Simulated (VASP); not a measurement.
# CsCrI4 (P4/mmm) in VASP: single point with PBE

Aim: the single point of CsCrI4 with PBE.

Everything below comes from runs of VASP 6.6.1. Logs are shortened: lines on timing, memory, paths and dates and some standing lists are left out, and cuts for length are marked.

### Step 1. The cell of the first run

It takes space group P4/mmm (No. 123, tetragonal). Conventional cell: a = 5.643 Å, b = 5.643 Å, c = 9.579 Å, α = 90.00°, β = 90.00°, γ = 90.00°. Within 5.8 Å of Cs (site symmetry 4/mmm) lie 16 I at 4.44 to 5.56 Å and 4 Cs at 5.64 Å. Cr (site symmetry 4/mmm) has 6 I at 2.82 to 2.85 Å within 3.7 Å. I (site symmetry 4mm) has 1 Cr at 2.85 Å and 5 I at 3.88 to 4.01 Å within 4.1 Å. I (site symmetry mmm) has 2 Cr at 2.82 Å within 3.7 Å.

### Step 2. Single point, PBE, collinear spin, ferromagnetic start

Contents of INCAR:

```
PREC     = Accurate       # precision mode
ENCUT    = 520            # plane-wave cutoff, eV
EDIFF    = 1E-6           # SCF threshold, eV
ISMEAR   = 0              # smearing method
SIGMA    = 0.1            # smearing width, eV
LREAL    = F              # projectors in reciprocal space
LASPH    = T              # aspherical terms in the spheres
NELM     = 150            # most SCF steps
ALGO     = Normal         # electronic algorithm
ISIF     = 2              # what is computed and relaxed
LWAVE    = F              # write WAVECAR
LCHARG   = T              # write CHGCAR
ISPIN    = 2              # spin polarisation
MAGMOM   = 0 3 0 0 0 0    # initial moments
LORBIT   = 11             # projections on sites
LMAXMIX  = 4              # l up to which the mixer works
GGA      = PE             # functional
LELF     = T              # ELF
LVHAR    = T            
NBANDS   = 38             # bands
```

Contents of KPOINTS:

```
Automatic mesh
0
Gamma
  4 4 2
```

Contents of POSCAR:

```
CsCrI4
1.0
    5.6430000000      0.0000000000      0.0000000000
    0.0000000000      5.6430000000      0.0000000000
    0.0000000000      0.0000000000      9.5788016200
Cs Cr I
1 1 4
Direct
    0.5000000000      0.5000000000      0.5000000000
    0.0000000000      0.0000000000      0.0000000000
    0.0000000000      0.0000000000      0.7024680000
    0.5000000000      0.0000000000      0.0000000000
    0.0000000000      0.5000000000      0.0000000000
    0.0000000000      0.0000000000      0.2975320000
```

Potentials or basis: VASP PAW PBE potentials, release 64 (Cs_sv, Cr_pv, I).

Run with:

```sh
cat potpaw_PBE.64/Cs_sv/POTCAR potpaw_PBE.64/Cr_pv/POTCAR potpaw_PBE.64/I/POTCAR > POTCAR
mpirun -np 1 vasp_std > vasp.out
```

OUTCAR:

```text
PREC = Accurate
   ENCUT = 520
   EDIFF = 1E-6
   ISMEAR = 0
   LREAL = F
   LASPH = T
   NELM = 150
   ISIF = 2
   ISPIN = 2
   LORBIT = 11
   GGA = PE

 ion  position               nearest neighbor table
   1  0.500  0.500  0.500-
   2  0.000  0.000  0.000-   4 2.82   5 2.82   5 2.82   4 2.82   3 2.85   6 2.85
   3  0.000  0.000  0.702-   2 2.85
   4  0.500  0.000  0.000-   2 2.82   2 2.82
   5  0.000  0.500  0.000-   2 2.82   2 2.82
   6  0.000  0.000  0.298-   2 2.85

  LATTYP: Found a simple tetragonal cell.
 ALAT       =     5.6430000000
 C/A-ratio  =     1.6974661740

  Lattice vectors:

 A1 = (   5.6430000000,   0.0000000000,   0.0000000000)
 A2 = (   0.0000000000,   5.6430000000,   0.0000000000)
 A3 = (   0.0000000000,   0.0000000000,   9.5788016200)

Analysis of symmetry for initial positions (statically):
=====================================================================
 Subroutine PRICEL returns:
 Original cell was already a primitive cell.

 Routine SETGRP: Setting up the symmetry group for a
 simple tetragonal supercell.

 Subroutine GETGRP returns: Found 16 space group operations
 (whereof 16 operations were pure point group operations)
 out of a pool of 16 trial point group operations.

The static configuration has the point symmetry D_4h.

Analysis of symmetry for dynamics (positions and initial velocities):
=====================================================================
 Subroutine PRICEL returns:
 Original cell was already a primitive cell.

 Routine SETGRP: Setting up the symmetry group for a
 simple tetragonal supercell.

 Subroutine GETGRP returns: Found 16 space group operations
 (whereof 16 operations were pure point group operations)
 out of a pool of 16 trial point group operations.

The dynamic configuration has the point symmetry D_4h.

Analysis of structural, dynamic, and magnetic symmetry:
=====================================================================
 Subroutine PRICEL returns:
 Original cell was already a primitive cell.

 Routine SETGRP: Setting up the symmetry group for a
 simple tetragonal supercell.

 Subroutine GETGRP returns: Found 16 space group operations
 (whereof 16 operations were pure point group operations)
 out of a pool of 16 trial point group operations.

The overall configuration has the point symmetry D_4h.

 Subroutine INISYM returns: Found 16 space group operations
 (whereof 16 operations are pure point group operations),
 and found     1 'primitive' translations

----------------------------------------------------------------------------------------

                                     Primitive cell

  volume of cell :     305.0221

  direct lattice vectors                    reciprocal lattice vectors
     5.643000000  0.000000000  0.000000000     0.177210704  0.000000000  0.000000000
     0.000000000  5.643000000  0.000000000     0.000000000  0.177210704  0.000000000
     0.000000000  0.000000000  9.578801620     0.000000000  0.000000000  0.104397193

  length of vectors
     5.643000000  5.643000000  9.578801620     0.177210704  0.177210704  0.104397193

  position of ions in fractional coordinates (direct lattice)
     0.500000000  0.500000000  0.500000000
     0.000000000  0.000000000  0.000000000
     0.000000000  0.000000000  0.702468000
     0.500000000  0.000000000  0.000000000
     0.000000000  0.500000000  0.000000000
     0.000000000  0.000000000  0.297532000

  ion indices of the primitive-cell ions
   primitive index   ion index
                 1           1
                 2           2
                 3           3
                 4           4
                 5           5
                 6           6

----------------------------------------------------------------------------------------

 KPOINTS: Automatic mesh

Automatic generation of k-mesh.
[... 26 lines left out ...]
  0.250000  0.250000  0.000000      4.000000
  0.500000  0.250000  0.000000      4.000000
  0.500000  0.500000  0.000000      1.000000
  0.000000  0.000000  0.500000      1.000000
  0.250000  0.000000  0.500000      4.000000
  0.500000  0.000000  0.500000      2.000000
  0.250000  0.250000  0.500000      4.000000
  0.500000  0.250000  0.500000      4.000000
  0.500000  0.500000  0.500000      1.000000
   k-points           NKPTS =     12   k-points in BZ     NKDIM =     12   number of bands    NBANDS=     38
   number of dos      NEDOS =    301   number of ions     NIONS =      6
   total plane-waves  NPLWV = 127008
   dimension x,y,z NGX =    42 NGY =   42 NGZ =   72
   dimension x,y,z NGXF=    84 NGYF=   84 NGZF=  144
   ions per type =               1   1   4
   NGX,Y,Z   is equivalent  to a cutoff of  12.37, 12.37, 12.50 a.u.
   NGXF,Y,Z  is equivalent  to a cutoff of  24.75, 24.75, 24.99 a.u.
 SYSTEM =  unknown system
   PREC   = accura    normal or accurate (medium, high low for compatibility)
   ISTART =      0    job   : 0-new  1-cont  2-samecut
   ICHARG =      2    charge: 1-file 2-atom 10-const
   ISPIN  =      2    spin polarized calculation?
   LNONCOLLINEAR =      F non collinear calculations
   LSORBIT =      F    spin-orbit coupling
   LASPH  =      T    aspherical Exc in radial PAW
   ENCUT  =  520.0 eV  38.22 Ry    6.18 a.u.  10.49 10.49 17.81*2*pi/ulx,y,z
   NELM   =    150;   NELMIN=  2; NELMDL= -5     # of ELM steps
   EDIFF  = 0.1E-05   stopping-criterion for ELM
   LREAL  =      F    real-space projection
   EDIFFG = 0.1E-04   stopping-criterion for IOM
   NSW    =      0    number of steps for IOM
   IBRION =     -1    ionic relax: 0-MD 1-quasi-New 2-CG
   NFREE  =      0    steps in history (QN), initial steepest desc. (CG)
   ISIF   =      2    stress and relaxation
   ISYM   =      2    0-nonsym 1-usesym 2-fastsym
   POTIM  = 0.5000    time-step for ionic-motion
   TEBEG  =    0.0;   TEEND  =   0.0 temperature during run
   PSTRESS=    0.0 pullay stress
   NELECT =      49.0000    total number of electrons
   NUPDOWN=      -1.0000    fix difference up-down
   EMIN   =  10.00;   EMAX   =-10.00  energy-range for DOS
   EFERMI =   0.00;   METHOD = LEGACY
   ISMEAR =     0;   SIGMA  =   0.10  broadening in eV -4-tet -1-fermi 0-gaus
   EFERMI_NEDOS =   21; number of points for ismear=-14 and -15
   IALGO  =     38    algorithm
   IMIX   =      4    mixing-type and parameters
     AMIX     =   0.40;   BMIX     =  1.00
     AMIX_MAG =   1.60;   BMIX_MAG =  1.00
  volume/ion in A,a.u.               =      50.84       343.07
  Fermi-wavevector in a.u.,A,eV,Ry     =   0.889945  1.681752 10.775839  0.792002
  Thomas-Fermi vector in A             =   2.011571
   LORBIT       =     11    0 simple, 1 ext, 2 COOP (PROOUT), +10 PAW based schemes
   GGA     = PE    functional components
   LHFCALC =     F    Hartree Fock is set to
   AEXX    =    0.0000 exact exchange contribution
   IVDW    =     0    specifies the selected vdW correction
   LEPSILON=     F    determine dielectric tensor
   LRPA    =     F    only Hartree local field effects (RPA)
 spin polarized calculation
 Gauss-broadening in eV      SIGMA  =   0.10
  energy-cutoff  :      520.00
  volume of cell :      305.02
 maximum number of plane-waves:      8255
 NGX is ok and might be reduce to    42

 number of electron      49.0000010 magnetization       3.1548528

 Free energy of the ion-electron system (eV)
  ---------------------------------------------------
  ext. energy  EPLUGINS =         0.00000000
  ---------------------------------------------------
  free energy    TOTEN  =       -20.24259591 eV

  energy without entropy =      -20.21553972  energy(sigma->0) =      -20.22906781

 E-fermi :   0.6655     XC(G=0):  -7.0008

 val. band max:        0.6362335157   @ k =   0.2500   0.2500   0.0000
 cond. band min:       0.6783740801   @ k =   0.5000   0.2500   0.0000
 fundamental gap:      0.0421405644
 Fermi energy:         0.6655415688

 spin component 1

 k-point     1 :       0.0000    0.0000    0.0000
  band No.  band energies     occupation
      1     -43.2134      1.00000
      2     -43.2134      1.00000
      3     -43.2080      1.00000
      4     -20.6473      1.00000
      5     -11.3694      1.00000
      6     -10.6198      1.00000
[... 457 lines left out ...]
     35       6.8965      0.00000
     36       7.1364      0.00000
 Fermi energy:         0.6655415688

 spin component 2

 k-point     1 :       0.0000    0.0000    0.0000
  band No.  band energies     occupation
      1     -39.9279      1.00000
      2     -39.7658      1.00000
      3     -39.7658      1.00000
      4     -20.6468      1.00000
      5     -11.4227      1.00000
      6     -10.7033      1.00000
[... 457 lines left out ...]
     35       7.1651      0.00000
     36       7.1797      0.00000
 [bands above 36 left out]

------------------------ aborting loop because EDIFF is reached ----------------------------------------

  FORCE on cell =-STRESS in cart. coord.  units (eV):
  Direction    XX          YY          ZZ          XY          YZ          ZX
  --------------------------------------------------------------------------------------
  -------------------------------------------------------------------------------------
  Total       -1.7599938     -1.7599938     -3.0343834      0.0000000      0.0000000      0.0000000
  in kB       -9.2446493     -9.2446493    -15.9385847      0.0000000      0.0000000      0.0000000
  external PRESSURE =     -11.4759611 kB  Pullay stress =       0.0000000 kB

 VOLUME and BASIS-vectors are now :
 -----------------------------------------------------------------------------
  energy-cutoff  :      520.00
  volume of cell :      305.02
      direct lattice vectors                 reciprocal lattice vectors
     5.643000000  0.000000000  0.000000000     0.177210704  0.000000000  0.000000000
     0.000000000  5.643000000  0.000000000     0.000000000  0.177210704  0.000000000
     0.000000000  0.000000000  9.578801620     0.000000000  0.000000000  0.104397193

 POSITION                                       TOTAL-FORCE (eV/Angst)
 -----------------------------------------------------------------------------------
      2.82150      2.82150      4.78940         0.000000     -0.000000      0.000000
      0.00000      0.00000      0.00000         0.000000     -0.000000      0.000000
      0.00000      0.00000      6.72880        -0.000000      0.000000      0.341535
      2.82150      0.00000      0.00000         0.000000     -0.000000      0.000000
      0.00000      2.82150      0.00000         0.000000     -0.000000      0.000000
      0.00000      0.00000      2.85000        -0.000000      0.000000     -0.341535
 -----------------------------------------------------------------------------------
    total drift:                               -0.000000      0.000000     -0.000000

  FREE ENERGIE OF THE ION-ELECTRON SYSTEM (eV)
  ---------------------------------------------------
  free  energy   TOTEN  =       -20.2425959093 eV

  energy  without entropy=      -20.2155397190  energy(sigma->0) =      -20.22906781

 total charge

# of ion       s       p       d       tot
------------------------------------------
    1        1.829   4.710   0.009   6.548
    2        0.212   6.144   4.031  10.386
    3        1.504   2.778   0.008   4.291
    4        1.510   2.757   0.015   4.281
    5        1.510   2.757   0.015   4.281
    6        1.504   2.778   0.008   4.291
--------------------------------------------------
tot          8.069  21.924   4.085  34.078

 magnetization (x)

# of ion       s       p       d       tot
------------------------------------------
    1        0.000   0.000   0.000   0.000
    2        0.040   0.020   3.286   3.346
    3       -0.002  -0.072   0.001  -0.072
    4        0.001  -0.105   0.006  -0.098
    5        0.001  -0.105   0.006  -0.098
    6       -0.002  -0.072   0.001  -0.072
--------------------------------------------------
tot          0.037  -0.332   3.301   3.006
```

It took 7.4 min on 1 thread of Intel Xeon Platinum 8259CL at 2.50GHz (Skylake/Cascade Lake), shared host; peak memory 0.57 GiB.

What came out:

| Item | Value |
| --- | --- |
| Free energy | -20.2426 eV |
| Pressure | -1.1 GPa |
| Largest force | 0.342 eV/Å |
| Net moment | 3.15 μB per cell |
| Site moments | Cs +0.00; Cr +3.35; I -0.07, -0.10 (each value once) μB |
| Valence electrons inside the program's atomic spheres | Cs 6.55; Cr 10.39; I 4.29, 4.28 (each value once) |

Forces in eV/Å, atoms in the order of the input:
```
Cs   0.000  0.000  0.000
Cr   0.000  0.000  0.000
I    0.000  0.000  0.342
I    0.000  0.000  0.000
I    0.000  0.000  0.000
I    0.000  0.000 -0.342
```

Caveat: spin-orbit coupling is left out, which moves the levels of the heavy elements; semilocal functionals often make such compounds metallic where correlation or magnetic order opens a gap, which also shifts bond lengths.
